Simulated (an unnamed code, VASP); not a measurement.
## Rh: VASP beside the unnamed code

```xyz
2
Lattice="2.6456 0.0000 0.0000 -1.3228 2.2911 0.0000 0.0000 0.0000 4.7190" Properties=species:S:1:pos:R:3 pbc="T T T"
Rh    1.3228    0.7637    3.5393
Rh    0.0000    1.5274    1.1798
```

Alike in both runs: task single point; functional r2SCAN; k mesh 24 × 24 × 12; occupations gaussian, width 0.15 eV; no spin polarisation.

|  | VASP | unnamed code |
| --- | --- | --- |
| version | VASP 6.6.1 | unnamed code |
| potentials or method | VASP PAW PBE potentials, release 64 (Rh_pv) | scalar-relativistic, plane waves, PAW |
| plane-wave cutoff (eV) | 520 | 500 |
| valence electrons in the cell | 30 | 34 |

```csv
,VASP,unnamed code,unnamed code less VASP
gap on the k mesh at the Fermi level (eV),none,none,-
pressure (GPa),-6.0,-7.1,-1.03
"traceless stress, the component that is largest in VASP (GPa)",-16.08,-15.77,+0.310
```

VASP's potentials were made for PBE, not for r2SCAN. A gap of «none» marks a metal or a gap that the smearing closes. The functional is the same, so the differences come from potentials, cutoffs and numerics. VASP's potentials hold 30 valence electrons a cell and the unnamed code's 34, so a difference there can come from the potentials and not from the codes.

Run times:

|  | VASP | unnamed code |
| --- | --- | --- |
| wall time | not given | 24 s |
| run on | 1 core | 1 thread |
| processor | Intel Xeon 6975P-C (Granite Rapids) | Intel Xeon Platinum 8259CL (Skylake/Cascade Lake) |
| launch command | `mpirun -np 1 vasp_std > vasp.out` | `dft run input.yaml --threads 1 --pin off --max-ram 2560MiB --backend cpu --events-out ev --progress --plain --runs-dir out` |

Each time is that of a single run on a host shared with other jobs, which can slow it. A run may also have computed things that aren't shown. The unnamed code was a development build.
